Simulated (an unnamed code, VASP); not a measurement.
**Y2SiClF: VASP beside the unnamed code**

```
Y Si Cl F
1.0
     3.73117    0.00000    0.00000
    -1.86559    3.23129    0.00000
     0.00000    0.00000   11.22579
Y Si Cl F
2 1 1 1
Direct
  0.00000 0.00000 0.00641
  0.33333 0.66667 0.45484
  0.00000 0.00000 0.27389
  0.66667 0.33333 0.60150
  0.00000 0.00000 0.82985
```

Alike in both runs: functional PBE; k mesh 6 × 6 × 2; occupations gaussian, width 0.1 eV; no spin polarisation.

The unnamed code relaxed the structure, and its values are those at the end. VASP's run is a single point on that final structure, the one shown.

|  | VASP | unnamed code |
| --- | --- | --- |
| version | VASP 6.6.1 | unnamed code |
| potentials or method | VASP PAW PBE potentials, release 64 (Y_sv, Si, Cl, F) | scalar-relativistic, plane waves, PAW |
| plane-wave cutoff (eV) | 520 | 420 |
| valence electrons in the cell | 40 | 40 |

```tsv
	VASP	unnamed code	unnamed code less VASP
gap on the k mesh at the Fermi level (eV)	none	none	-
pressure (GPa)	0.0	0.0	+0.06
rms of the force components (eV/Å)	0.027	0.008	-0.0191
```

A gap of «none» marks a metal or a gap that the smearing closes.

Cost of the runs:

|  | VASP | unnamed code |
| --- | --- | --- |
| wall time | not given | 271 s |
| run on | 1 core | 1 thread |
| processor | Intel Xeon 8259CL | Intel Xeon at 2.5 GHz (Skylake/Cascade Lake) |
| launch command | `mpirun -np 1 vasp_std > vasp.out` | `dft run input.yaml --threads 1 --pin off --max-ram 2560MiB --backend cpu --events-out ev --progress --plain --runs-dir out` |

Each run was timed once on a shared host, so it is rough. The unnamed code's time covers its whole relaxation, of 27 steps. The unnamed code was a development build.
